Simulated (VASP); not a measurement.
Here is a VASP 6.6.1 calculation.

File POSCAR:

```
CaSe
1.0
    0.0000000000      2.9675351088      2.9675351088
    2.9675351088      0.0000000000      2.9675351088
    2.9675351088      2.9675351088      0.0000000000
Ca Se
1 1
Direct
    0.0000000000      0.0000000000      0.0000000000
    0.5000000000      0.5000000000      0.5000000000
```

INCAR.step1

```
PREC = Accurate ; ENCUT = 520
EDIFF = 1E-5 ; ISMEAR = 0
SIGMA = 0.01 ; LREAL = False
LASPH = True ; NELM = 80
ALGO = Normal ; ISIF = 2
LWAVE = True ; LCHARG = False
NBANDS = 15 ; GGA = PE
```

Contents of INCAR.step2:

```
PREC = Accurate ; ENCUT = 520
EDIFF = 1E-7 ; ISMEAR = 0
SIGMA = 0.01 ; LREAL = False
LASPH = True ; NELM = 80
ALGO = Normal ; ISIF = 2
LWAVE = False ; LCHARG = False
GGA = PE ; LHFCALC = True
HFSCREEN = 0.2079 ; PRECFOCK = Normal
NBANDS = 15 ; ISTART = 1
```

KPOINTS

```
regular mesh
0
Gamma
  6 6 6
```

Potentials or basis: VASP PAW PBE potentials, release 64 (Ca_sv, Se).

Command:

```sh
$ cat potpaw_PBE.64/Ca_sv/POTCAR potpaw_PBE.64/Se/POTCAR > POTCAR
$ cp INCAR.step1 INCAR
$ mpirun -np 1 vasp_std > vasp.out
$ cp INCAR.step2 INCAR
$ mpirun -np 1 vasp_std > vasp.out
```

Predict the band gap on the k mesh.

3.01 eV (least direct gap 4.04 eV).

Estimate the pressure.

0.2 GPa.

Caveat: the PAW data sets were made with another functional, which shifts forces and pressure a little. A k mesh can miss the band edges.

Cost: the HSE06 single point behind this (2 atoms in its input) needed 34 min on one MPI rank of Intel Xeon Platinum 8488C (Sapphire Rapids). The host was shared with other jobs.
